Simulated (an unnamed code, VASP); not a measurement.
# One calculation of GeMo, two programs

```xyz
2
Lattice="0.0000 2.5712 2.5712 2.5712 0.0000 2.5712 2.5712 2.5712 0.0000" Properties=species:S:1:pos:R:3 pbc="T T T"
Mo    0.0000    0.0000    0.0000
Ge    2.5712    2.5712    2.5712
```

Alike in both runs: functional PBE; k mesh 13 × 13 × 13; occupations fermi-dirac, width 0.1 eV; no spin polarisation.

The unnamed code relaxed the structure, and its values are those at the end. VASP's run is a single point on that final structure, the one shown.

|  | VASP | unnamed code |
| --- | --- | --- |
| version | VASP 6.6.1 | unnamed code |
| potentials or method | VASP PAW PBE potentials, release 64 (Mo_sv, Ge_d) | PAW with the unnamed code's default frozen-core files, scalar-relativistic |
| plane-wave cutoff (eV) | 500 | 420 |
| valence electrons in the cell | 28 | 28 |

```tsv
	VASP	unnamed code	unnamed code less VASP
pressure (GPa)	0.2	0.0	-0.24
```

The functional is the same, so the differences come from potentials, cutoffs and numerics.

Run times:

- unnamed code: 12 s of wall time on 1 thread of an Arm Neoverse V2, started by `dft run input.yaml --threads 1 --pin off --max-ram 3584MiB --backend cpu --events-out ev --progress --plain --runs-dir out`.

Each time is that of a single run on a host shared with other jobs, which can slow it. The unnamed code's time covers its whole relaxation, of 5 steps. The unnamed code was a development build. These times show the scale of the cost.
